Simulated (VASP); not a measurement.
Si3Ge, 4 atoms in the cell. Symmetry: P3m1, No. 156, trigonal system. The conventional cell has a = 3.900 Å, b = 3.900 Å, c = 6.425 Å, α = 90.00°, β = 90.00°, γ = 120.00°. Within 3.1 Å of Si (site symmetry 3m) lie 1 Si at 2.38 Å and 3 Ge at 2.40 Å. Si (site symmetry 3m) has 3 Si at 2.38 Å and 1 Ge at 2.44 Å within 3.1 Å. Si (site symmetry 3m) has 4 Si at 2.38 Å within 3.1 Å. Within 3.2 Å of Ge (site symmetry 3m) lie 4 Si at 2.40 to 2.44 Å. 

* Program: VASP 6.6.1
* Task: single point
* Functional: PBE
* Potentials or basis: VASP PAW PBE potentials, release 64 (Si, Ge_d)
* Cutoff: 500 eV
* k mesh: 6 × 6 × 4
* Occupations: gaussian, width 0.1 eV
* Spin: no spin polarisation
* Dipole correction: no
* Further INCAR settings: ALGO = Normal; EDIFF = 1e-06; NBANDS = 21

Potentials or basis: VASP PAW PBE potentials, release 64 (Si, Ge_d).

Launch:

```console
$ cat potpaw_PBE.64/Si/POTCAR potpaw_PBE.64/Ge_d/POTCAR > POTCAR
$ mpirun -np 1 vasp_std > vasp.out
```

Hardware: 1 thread of Intel Xeon 8481C, with other jobs on the host.

Question: Estimate the wall time of this run.

Answer: Wall time 30 s on 1 thread of Intel Xeon 8481C, on a shared host, peak memory 0.2 GiB. Counts: scf iterations 12, k points 24.
